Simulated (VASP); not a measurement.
Wanted: the native input for a VASP 6.6.1 run.

```yaml
Task: single point
Functional: PBEsol
Potentials_or_basis: VASP PAW PBE potentials, release 64 (W_sv)
Cutoff: 520 eV
k_mesh: 3 × 3 × 3
Occupations: gaussian, width 0.15 eV
Spin: no spin polarisation
Dipole_correction: no
Further_INCAR_settings: LREAL = Auto; ALGO = Normal; EDIFF = 1e-07; NBANDS = 118
```

The structure of W (a cell with a defect) lies in POSCAR:

```
W
1.0
    6.3200000000      0.0000000000      0.0000000000
    0.0000000000      6.3200000000      0.0000000000
    0.0000000000      0.0000000000      6.3200000000
W
15
Direct
    0.5032613924     -0.0031272152     -0.0031406646
   -0.0056792722      0.5060050633     -0.0031884494
   -0.0056805380     -0.0031662975      0.5059686709
    0.2101537975      0.2127712025      0.2127291139
    0.4971039557      0.4997117089      0.0010238924
    0.4970944620      0.0010585443      0.4996835443
    0.7441669304      0.2543148734      0.2543121835
   -0.0014545886      0.4996066456      0.4995773734
    0.2516996835      0.7468370253      0.2541137658
    0.2517395570      0.2541628165      0.7467656646
    0.4966321203      0.4991810127      0.4991566456
    0.7519322785      0.7545169304      0.2510851266
    0.7519724684      0.2510628165      0.7545262658
    0.2486313291      0.7543821203      0.7543368671
    0.7528496835      0.7552789557      0.7552767405
```

The input as run:

INCAR

```
  PREC = Accurate
  ENCUT = 520
  EDIFF = 1E-7
  ISMEAR = 0
  SIGMA = 0.15
  LREAL = Auto
  LASPH = T
  NELM = 60
  ALGO = Normal
  ISIF = 2
  LWAVE = F
  LCHARG = T
  GGA = PS
  LELF = T
  LVHAR = T
  NBANDS = 118
```

KPOINTS

```
Automatic mesh
0
Gamma
  3 3 3
```

Potentials or basis: VASP PAW PBE potentials, release 64 (W_sv).

Launch:

```sh
$ cat potpaw_PBE.64/W_sv/POTCAR > POTCAR
$ mpirun -np 1 vasp_std > vasp.out
```

Results of the run:

```yaml
Pressure: -7.9 GPa
Largest_force: 2.102 eV/Å
Band_gap_on_the_k_mesh: zero (bands 105 and 106 overlap by 0.17 eV)
```

Caveat: the PAW data sets were made with another functional, which shifts forces and pressure a little; spin-orbit coupling is left out, which moves the levels of the heavy elements.

Wall time 13 min on 1 thread of Intel(R) Xeon(R) Processor (Emerald Rapids) (shared host), peak memory 0.47 GiB.
